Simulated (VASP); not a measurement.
A run of VASP 6.6.1 is set up as follows.

File POSCAR:

```
LiCl
1.0
    0.0000000000      2.6634960000      2.6634960000
    2.6634960000      0.0000000000      2.6634960000
    2.6634960000      2.6634960000      0.0000000000
Cl Li
1 1
Direct
    0.5000000000      0.5000000000      0.5000000000
    0.0000000000      0.0000000000      0.0000000000
```

File INCAR.step1:

```
SYSTEM = LiCl
PREC     = Accurate       ! precision mode
ENCUT    = 830            ! plane-wave cutoff, eV
ISMEAR   = 1              ! smearing method
SIGMA    = 0.005          ! smearing width, eV
LREAL    = .FALSE.        ! projectors in reciprocal space
LASPH    = .TRUE.         ! aspherical terms in the spheres
NELM     = 120            ! most SCF steps
GGA      = PE             ! functional
ALGO     = Normal         ! electronic algorithm
EDIFF    = 1E-5           ! SCF threshold, eV
LWAVE    = .TRUE.         ! write WAVECAR
LCHARG   = .FALSE.        ! write CHGCAR
GGA_COMPAT= .FALSE.      
IBRION   = 2              ! ionic algorithm
ISIF     = 3              ! what is computed and relaxed
EDIFFG   = -0.005         ! ionic threshold
NELMIN   = 4            
NSW      = 100            ! ionic steps
```

INCAR.step2

```
SYSTEM = LiCl
PREC     = Accurate       ! precision mode
ENCUT    = 830            ! plane-wave cutoff, eV
EDIFF    = 1E-7           ! SCF threshold, eV
ISMEAR   = 1              ! smearing method
SIGMA    = 0.005          ! smearing width, eV
LREAL    = .FALSE.        ! projectors in reciprocal space
LASPH    = .TRUE.         ! aspherical terms in the spheres
NELM     = 120            ! most SCF steps
ALGO     = Normal         ! electronic algorithm
ISIF     = 3              ! what is computed and relaxed
LWAVE    = .FALSE.        ! write WAVECAR
LCHARG   = .FALSE.        ! write CHGCAR
METAGGA  = R2SCAN         ! meta-GGA
LMIXTAU  = .TRUE.       
IBRION   = 2              ! ionic algorithm
NSW      = 60             ! ionic steps
EDIFFG   = -0.01          ! ionic threshold
ISTART   = 1            
GGA_COMPAT= .FALSE.      
NELMIN   = 4
```

The input KPOINTS:

```
regular mesh
0
G
  6 6 6
  0 0 0
```

Potentials or basis: VASP PAW PBE potentials, release 64 (Cl, Li_sv).

Launch:

```bash
$ cat potpaw_PBE.64/Cl/POTCAR potpaw_PBE.64/Li_sv/POTCAR > POTCAR
$ cp INCAR.step1 INCAR
$ mpirun -np 1 vasp_std > vasp.out
$ cp INCAR.step2 INCAR
$ mpirun -np 1 vasp_std > vasp.out
```

(1) Estimate the relaxed volume.

(2) What does it give for the relaxed cell?

(3) What does it give for the band gap on the k mesh?

(4) Estimate the space group after relaxing (to 0.1 Å).

Results:

(1) 16.46 Å³/atom.

(2) a = 3.597 Å, b = 3.597 Å, c = 3.597 Å, α = 60.00°, β = 60.00°, γ = 60.00°.

(3) 7.45 eV.

(4) Fm-3m (No. 225).

Caveat: the PAW data sets were made with another functional, which shifts forces and pressure a little.

Cost: the r2SCAN cell relaxation behind this (2 atoms in its input) took 4.7 min (wall time) on one MPI rank of Intel Xeon (Emerald Rapids). The host was shared with other jobs.
